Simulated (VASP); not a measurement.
# TaAlMo3 (Pm-3m) in VASP: notebook

Runs on TaAlMo3. Level: PBE. Tasks: relaxation of cell and atoms.

Program: VASP 6.6.1. These are calculated values, not measurements. Logs are shortened: lines on timing, memory, paths and dates and some standing lists are left out, and cuts for length are marked.

### Step 1. The cell of the first run

Symmetry: Pm-3m, No. 221, cubic system. The conventional cell has a = 4.272 Å, b = 4.272 Å, c = 4.272 Å, α = 90.00°, β = 90.00°, γ = 90.00°. Ta (site symmetry m-3m) has 12 Mo at 3.02 Å and 8 Al at 3.70 Å within 4.0 Å. Al (site symmetry m-3m) has 6 Mo at 2.14 Å within 2.8 Å. Within 2.8 Å of Mo (site symmetry 4/mmm) lie 2 Al at 2.14 Å.

The cell was generated, and may not be a known phase.

### Step 2. Relaxation of cell and atoms, PBE

Contents of INCAR:

```
SYSTEM = TaAlMo3
PREC = Accurate
ENCUT = 600
EDIFF = 1E-6
ISMEAR = 0
SIGMA = 0.1
LREAL = .FALSE.
LASPH = .TRUE.
NELM = 100
ALGO = Normal
ISIF = 3
LWAVE = .FALSE.
LCHARG = .FALSE.
GGA = PE
IBRION = 2
NSW = 90
EDIFFG = -0.04
```

Contents of KPOINTS:

```
Automatic mesh
0
G
  4 4 4
  0 0 0
```

Contents of POSCAR:

```
TaAlMo3
1.0
    4.2716962500      0.0000000000      0.0000000000
    0.0000000000      4.2716962500      0.0000000000
    0.0000000000      0.0000000000      4.2716962500
Ta Al Mo
1 1 3
Direct
    0.0000000000      0.0000000000      0.0000000000
    0.5000000000      0.5000000000      0.5000000000
    0.0000000000      0.5000000000      0.5000000000
    0.5000000000      0.0000000000      0.5000000000
    0.5000000000      0.5000000000      0.0000000000
```

Potentials or basis: VASP PAW PBE potentials, release 64 (Ta_pv, Al, Mo_sv).

Command:

```
> cat potpaw_PBE.64/Ta_pv/POTCAR potpaw_PBE.64/Al/POTCAR potpaw_PBE.64/Mo_sv/POTCAR > POTCAR
> mpirun -np 1 vasp_std > vasp.out
```

OUTCAR:

```text
SYSTEM = TaAlMo3
   PREC = Accurate
   ENCUT = 600
   EDIFF = 1E-6
   ISMEAR = 0
   LREAL = .FALSE.
   LASPH = .TRUE.
   NELM = 100
   ISIF = 3
   GGA = PE
   IBRION = 2
   NSW = 90
   EDIFFG = -0.04

 ion  position               nearest neighbor table
   1  0.000  0.000  0.000-   3 3.02   4 3.02   5 3.02   3 3.02   4 3.02   3 3.02   5 3.02   3 3.02
                             4 3.02   5 3.02   4 3.02   5 3.02
   2  0.500  0.500  0.500-   3 2.14   4 2.14   5 2.14   5 2.14   4 2.14   3 2.14
   3  0.000  0.500  0.500-   2 2.14   2 2.14   4 3.02   5 3.02   1 3.02   5 3.02   1 3.02   4 3.02
                             1 3.02   1 3.02   4 3.02   5 3.02   5 3.02   4 3.02
   4  0.500  0.000  0.500-   2 2.14   2 2.14   3 3.02   5 3.02   1 3.02   5 3.02   1 3.02   3 3.02
                             5 3.02   5 3.02   1 3.02   3 3.02   1 3.02   3 3.02
   5  0.500  0.500  0.000-   2 2.14   2 2.14   3 3.02   4 3.02   1 3.02   3 3.02   4 3.02   1 3.02
                             4 3.02   4 3.02   1 3.02   3 3.02   3 3.02   1 3.02

  LATTYP: Found a simple cubic cell.
 ALAT       =     4.2716962500

  Lattice vectors:

 A1 = (   4.2716962500,   0.0000000000,   0.0000000000)
 A2 = (   0.0000000000,   4.2716962500,   0.0000000000)
 A3 = (   0.0000000000,   0.0000000000,   4.2716962500)

Analysis of symmetry for initial positions (statically):
=====================================================================
 Subroutine PRICEL returns:
 Original cell was already a primitive cell.

 Routine SETGRP: Setting up the symmetry group for a
 simple cubic supercell.

 Subroutine GETGRP returns: Found 48 space group operations
 (whereof 48 operations were pure point group operations)
 out of a pool of 48 trial point group operations.

The static configuration has the point symmetry O_h .

Analysis of symmetry for dynamics (positions and initial velocities):
=====================================================================
 Subroutine PRICEL returns:
 Original cell was already a primitive cell.

 Routine SETGRP: Setting up the symmetry group for a
 simple cubic supercell.

 Subroutine GETGRP returns: Found 48 space group operations
 (whereof 48 operations were pure point group operations)
 out of a pool of 48 trial point group operations.

The dynamic configuration has the point symmetry O_h .

 Subroutine INISYM returns: Found 48 space group operations
 (whereof 48 operations are pure point group operations),
 and found     1 'primitive' translations

----------------------------------------------------------------------------------------

                                     Primitive cell

  volume of cell :      77.9473

  direct lattice vectors                    reciprocal lattice vectors
     4.271696250  0.000000000  0.000000000     0.234099042  0.000000000  0.000000000
     0.000000000  4.271696250  0.000000000     0.000000000  0.234099042  0.000000000
     0.000000000  0.000000000  4.271696250     0.000000000  0.000000000  0.234099042

  length of vectors
     4.271696250  4.271696250  4.271696250     0.234099042  0.234099042  0.234099042

  position of ions in fractional coordinates (direct lattice)
     0.000000000  0.000000000  0.000000000
     0.500000000  0.500000000  0.500000000
     0.000000000  0.500000000  0.500000000
     0.500000000  0.000000000  0.500000000
     0.500000000  0.500000000  0.000000000

  ion indices of the primitive-cell ions
   primitive index   ion index
                 1           1
                 2           2
                 3           3
                 4           4
                 5           5

----------------------------------------------------------------------------------------

 KPOINTS: Automatic mesh

Automatic generation of k-mesh.
 Grid dimensions read from file:
 generate k-points for:    4    4    4

 Generating k-lattice:

  Cartesian coordinates                     Fractional coordinates (reciprocal lattice)
     0.058524761  0.000000000  0.000000000     0.250000000  0.000000000  0.000000000
     0.000000000  0.058524761  0.000000000     0.000000000  0.250000000  0.000000000
     0.000000000  0.000000000  0.058524761     0.000000000  0.000000000  0.250000000

  Length of vectors
     0.058524761  0.058524761  0.058524761

  Shift w.r.t. Gamma in fractional coordinates (k-lattice)
     0.000000000  0.000000000  0.000000000

 Subroutine IBZKPT returns following result:
 ===========================================

 Found     10 irreducible k-points:

 Following reciprocal coordinates:
            Coordinates               Weight
  0.000000  0.000000  0.000000      1.000000
  0.250000  0.000000  0.000000      6.000000
  0.500000  0.000000  0.000000      3.000000
  0.250000  0.250000  0.000000     12.000000
  0.500000  0.250000  0.000000     12.000000
  0.500000  0.500000  0.000000      3.000000
  0.250000  0.250000  0.250000      8.000000
  0.500000  0.250000  0.250000     12.000000
  0.500000  0.500000  0.250000      6.000000
  0.500000  0.500000  0.500000      1.000000
   k-points           NKPTS =     10   k-points in BZ     NKDIM =     10   number of bands    NBANDS=     33
   number of dos      NEDOS =    301   number of ions     NIONS =      5
   total plane-waves  NPLWV =  46656
   dimension x,y,z NGX =    36 NGY =   36 NGZ =   36
   dimension x,y,z NGXF=    72 NGYF=   72 NGZF=   72
   ions per type =               1   1   3
   NGX,Y,Z   is equivalent  to a cutoff of  14.01, 14.01, 14.01 a.u.
   NGXF,Y,Z  is equivalent  to a cutoff of  28.02, 28.02, 28.02 a.u.
 SYSTEM =  TaAlMo3
   PREC   = accura    normal or accurate (medium, high low for compatibility)
   ISTART =      0    job   : 0-new  1-cont  2-samecut
   ICHARG =      2    charge: 1-file 2-atom 10-const
   ISPIN  =      1    spin polarized calculation?
   LNONCOLLINEAR =      F non collinear calculations
   LSORBIT =      F    spin-orbit coupling
   LASPH  =      T    aspherical Exc in radial PAW
   ENCUT  =  600.0 eV  44.10 Ry    6.64 a.u.   8.53  8.53  8.53*2*pi/ulx,y,z
   NELM   =    100;   NELMIN=  2; NELMDL= -5     # of ELM steps
   EDIFF  = 0.1E-05   stopping-criterion for ELM
   LREAL  =      F    real-space projection
   EDIFFG = -.4E-01   stopping-criterion for IOM
   NSW    =     90    number of steps for IOM
   IBRION =      2    ionic relax: 0-MD 1-quasi-New 2-CG
   NFREE  =      1    steps in history (QN), initial steepest desc. (CG)
   ISIF   =      3    stress and relaxation
   ISYM   =      2    0-nonsym 1-usesym 2-fastsym
   POTIM  = 0.5000    time-step for ionic-motion
   TEBEG  =    0.0;   TEEND  =   0.0 temperature during run
   PSTRESS=    0.0 pullay stress
   NELECT =      56.0000    total number of electrons
   NUPDOWN=      -1.0000    fix difference up-down
   EMIN   =  10.00;   EMAX   =-10.00  energy-range for DOS
   EFERMI =   0.00;   METHOD = LEGACY
   ISMEAR =     0;   SIGMA  =   0.10  broadening in eV -4-tet -1-fermi 0-gaus
   EFERMI_NEDOS =   21; number of points for ismear=-14 and -15
   IALGO  =     38    algorithm
   IMIX   =      4    mixing-type and parameters
     AMIX     =   0.40;   BMIX     =  1.00
     AMIX_MAG =   1.60;   BMIX_MAG =  1.00
  volume/ion in A,a.u.               =      15.59       105.20
  Fermi-wavevector in a.u.,A,eV,Ry     =   1.466236  2.770784 29.250449  2.149847
  Thomas-Fermi vector in A             =   2.581997
   LORBIT       =      0    0 simple, 1 ext, 2 COOP (PROOUT), +10 PAW based schemes
   GGA     = PE    functional components
   LHFCALC =     F    Hartree Fock is set to
   AEXX    =    0.0000 exact exchange contribution
   IVDW    =     0    specifies the selected vdW correction
   LEPSILON=     F    determine dielectric tensor
   LRPA    =     F    only Hartree local field effects (RPA)
 conjugate gradient relaxation of ions
 non-spin polarized calculation
 Gauss-broadening in eV      SIGMA  =   0.10
  energy-cutoff  :      600.00
  volume of cell :       77.95
 maximum number of plane-waves:      2624
 NGX is ok and might be reduce to    36

--------------------------------------- Ionic step        1  -------------------------------------------

 number of electron      56.0000004 magnetization

 Free energy of the ion-electron system (eV)
  ---------------------------------------------------
  ext. energy  EPLUGINS =         0.00000000
  ---------------------------------------------------
  free energy    TOTEN  =       -40.10947721 eV

  energy without entropy =      -40.08657728  energy(sigma->0) =      -40.09802725

------------------------ aborting loop because EDIFF is reached ----------------------------------------

  FORCE on cell =-STRESS in cart. coord.  units (eV):
  Direction    XX          YY          ZZ          XY          YZ          ZX
  --------------------------------------------------------------------------------------
  -------------------------------------------------------------------------------------
  Total       18.0857712     18.0857712     18.0857712     -0.0000000      0.0000000      0.0000000
  in kB      371.7461884    371.7461884    371.7461884     -0.0000000      0.0000000      0.0000000
  external PRESSURE =     371.7461884 kB  Pullay stress =       0.0000000 kB
[... 141 lines left out ...]
  energy  without entropy=      -41.4885306131  energy(sigma->0) =      -41.50035595

--------------------------------------- Ionic step        5  -------------------------------------------

 number of electron      56.0000012 magnetization

 Free energy of the ion-electron system (eV)
  ---------------------------------------------------
  ext. energy  EPLUGINS =         0.00000000
  ---------------------------------------------------
  free energy    TOTEN  =       -41.51265826 eV

  energy without entropy =      -41.48909295  energy(sigma->0) =      -41.50087560

 E-fermi :   7.9536     XC(G=0): -11.8828

 val. band max:        7.8837267966   @ k =   0.5000   0.0000   0.0000
 cond. band min:       7.9707826814   @ k =   0.2500   0.2500   0.0000
 fundamental gap:      0.0870558848
 Fermi energy:         7.9535643602

 k-point     1 :       0.0000    0.0000    0.0000
  band No.  band energies     occupation
      1     -52.6584      2.00000
      2     -52.6062      2.00000
      3     -52.6062      2.00000
      4     -27.0407      2.00000
      5     -27.0407      2.00000
      6     -27.0407      2.00000
[... 381 lines left out ...]
  FREE ENERGIE OF THE ION-ELECTRON SYSTEM (eV)
  ---------------------------------------------------
  free  energy   TOTEN  =       -41.5126582567 eV

  energy  without entropy=      -41.4890929511  energy(sigma->0) =      -41.50087560

 reached required accuracy - stopping structural energy minimisation
```

Wall time 2 min (1 thread of Intel Xeon Platinum 8488C (Sapphire Rapids), shared host); peak memory 0.22 GiB.

Results:

```
Free energy                           : -41.5127 eV
Relaxed volume                        : 18.38 Å³/atom
Relaxed cell                          : a = 4.513 Å, b = 4.513 Å, c = 4.513 Å, α = 90.00°, β = 90.00°, γ = 90.00°
Space group after relaxing (to 0.1 Å) : Pm-3m (No. 221)
Energy gained by relaxing             : 280.6 meV/atom
Ionic steps                           : 5
Pressure after relaxing               : 0.0 GPa
Band gap on the k mesh                : zero (bands 28 and 29 overlap by 1.19 eV)
```

Step by step:
```tsv
step	energy change (eV)	largest force (eV/Å)	pressure (GPa)	volume (Å³)
1	0.0000	0.0000	37.17	77.95
2	2.1874	0.0000	-25.10	126.29
3	-1.3912	0.0000	-2.50	93.42
4	-1.4027	0.0000	-0.51	92.20
5	-1.4032	0.0000	0.00	91.90
```

Final structure:
```
CELL_PARAMETERS angstrom
4.51279 0.00000 0.00000
0.00000 4.51279 0.00000
0.00000 0.00000 4.51279
ATOMIC_POSITIONS crystal
Ta 0.00000 0.00000 0.00000
Al 0.50000 0.50000 0.50000
Mo 0.00000 0.50000 0.50000
Mo 0.50000 0.00000 0.50000
Mo 0.50000 0.50000 0.00000
```

Caveat: the k points lie up to 0.35 Å⁻¹ apart in the final cell, too coarse for converged energies and pressures of a metal; the volume moved by over 15 % at a fixed basis, so the end points are rough; spin-orbit coupling is left out, which moves the levels of the heavy elements.

### Step 3. Relaxation of cell and atoms, PBE

This run uses another cell than the first one, of 18.35 Å³/atom.

Contents of INCAR:

```
PREC     = Accurate       # precision mode
ENCUT    = 600            # plane-wave cutoff, eV
EDIFF    = 1E-6           # SCF threshold, eV
ISMEAR   = 0              # smearing method
SIGMA    = 0.1            # smearing width, eV
LREAL    = F              # projectors in reciprocal space
LASPH    = T              # aspherical terms in the spheres
NELM     = 100            # most SCF steps
ALGO     = Fast           # electronic algorithm
ISIF     = 3              # what is computed and relaxed
LWAVE    = F              # write WAVECAR
LCHARG   = F              # write CHGCAR
GGA      = PE             # functional
IBRION   = 2              # ionic algorithm
NSW      = 100            # ionic steps
EDIFFG   = -0.01          # ionic threshold
```

Contents of KPOINTS:

```
Automatic mesh
0
Gamma
  8 8 8
```

Edit POSCAR of step 2 so:

```diff
@@ -2,5 +2,5 @@
 1.0
-    4.2716962500      0.0000000000      0.0000000000
-    0.0000000000      4.2716962500      0.0000000000
-    0.0000000000      0.0000000000      4.2716962500
+    4.5104731574      0.0000000000      0.0000000000
+    0.0000000000      4.5104731574      0.0000000000
+    0.0000000000      0.0000000000      4.5104731574
 Ta Al Mo
```

Potentials or basis: VASP PAW PBE potentials, release 64 (Ta_pv, Al, Mo_sv).

Command:

```
> cat potpaw_PBE.64/Ta_pv/POTCAR potpaw_PBE.64/Al/POTCAR potpaw_PBE.64/Mo_sv/POTCAR > POTCAR
> mpirun -np 1 vasp_std > vasp.out
```

Wall time 3.3 min (1 thread of Intel Xeon Platinum 8488C (Sapphire Rapids), shared host); peak memory 0.3 GiB.

The run converged. Its results:

```
Free energy                           : -41.4911 eV
Relaxed volume                        : 18.37 Å³/atom
Relaxed cell                          : a = 4.512 Å, b = 4.512 Å, c = 4.512 Å, α = 90.00°, β = 90.00°, γ = 90.00°
Space group after relaxing (to 0.1 Å) : Pm-3m (No. 221)
Energy gained by relaxing             : 0.0 meV/atom
Ionic steps                           : 3
Pressure after relaxing               : 0.0 GPa
Band gap on the k mesh                : zero (bands 28 and 29 overlap by 1.28 eV)
```

Final structure:
```
Ta Al Mo
1.0
     4.51211    0.00000    0.00000
     0.00000    4.51211    0.00000
     0.00000    0.00000    4.51211
Ta Al Mo
1 1 3
Direct
  0.00000 0.00000 0.00000
  0.50000 0.50000 0.50000
  0.00000 0.50000 0.50000
  0.50000 0.00000 0.50000
  0.50000 0.50000 0.00000
```

Levels at points of the mesh, in eV from the Fermi level:
| k point | band 24 | band 25 | band 26 | band 27 | band 28 | band 29 | band 30 | band 31 | band 32 | band 33 |
| --- | --- | --- | --- | --- | --- | --- | --- | --- | --- | --- |
| (0.00, 0.00, 0.00) | -0.46 | -0.46 | 0.24 | 0.24 | 0.85 | 0.85 | 0.85 | 2.55 | 2.69 | 2.69 |
| (0.50, 0.00, 0.00) | -1.75 | -1.75 | -1.48 | -0.05 | 0.33 | 0.63 | 0.63 | 1.08 | 1.18 | 1.18 |
| (0.50, 0.50, 0.00) | -1.41 | -1.41 | -1.29 | -0.63 | -0.33 | -0.33 | 0.52 | 0.87 | 1.22 | 1.47 |
| (0.50, 0.50, 0.50) | -0.59 | -0.59 | -0.59 | -0.06 | -0.06 | 0.36 | 0.36 | 0.36 | 2.41 | 2.41 |

Caveat: spin-orbit coupling is left out, which moves the levels of the heavy elements.

The gap in the log of VASP goes by the Fermi energy; the results here count the filled bands.